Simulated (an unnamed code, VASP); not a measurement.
**One calculation of MnPt2, two programs**

```
Mn Pt
1.0
     4.30912    0.00000    0.00000
    -2.15456    3.73180    0.00000
     0.00000    0.00000    4.89063
Mn Pt
1 2
Cartesian
  0.0000 2.4879 0.0000
  0.0000 2.4879 2.4453
  2.1546 1.2439 2.4453
```

Alike in both runs: functional PBE; k mesh 6 × 6 × 4; occupations gaussian, width 0.1 eV; collinear spin.

The unnamed code relaxed the structure, and its values are those at the end. VASP's run is a single point on that final structure, the one shown.

```csv
,VASP,unnamed code
version,VASP 6.6.1,unnamed code
potentials or method,"VASP PAW PBE potentials, release 64 (Mn_pv, Pt)","scalar-relativistic, plane waves, PAW"
plane-wave cutoff (eV),520,420
valence electrons in the cell,33,51
```

|  | VASP | unnamed code | unnamed code less VASP |
| --- | --- | --- | --- |
| gap on the k mesh at the Fermi level (eV) | none | none | - |
| pressure (GPa) | 0.1 | 0.3 | +0.21 |
| net moment per atom (μB) | 1.68 | 1.68 | +0.001 |
| size of the moment on the site where the two differ most (μB) | 4.35 | 4.20 | -0.151 |

Site moments also hang on the region over which each program counts them. A gap of «none» marks a metal or a gap that the smearing closes. With one functional, cell and mesh, what is left measures potentials, basis and numerics. VASP's potentials hold 33 valence electrons a cell and the unnamed code's 51, so a difference there can come from the potentials and not from the codes.

Spin-orbit coupling is off throughout.

Time and hardware:

|  | unnamed code | VASP |
| --- | --- | --- |
| wall time | 67 s | not given |
| run on | 1 thread | 1 core |
| processor | Intel Xeon Platinum 8488C (Sapphire Rapids) | Intel Xeon Platinum 8488C (Sapphire Rapids) |
| launch command | `dft run input.yaml --threads 1 --pin off --max-ram 2560MiB --backend cpu --events-out ev --progress --plain --runs-dir out` | `mpirun -np 1 vasp_std > vasp.out` |

Each time is that of a single run on a shared host, so it is rough. The unnamed code's time covers its whole relaxation, of 8 steps. The unnamed code was a development build.
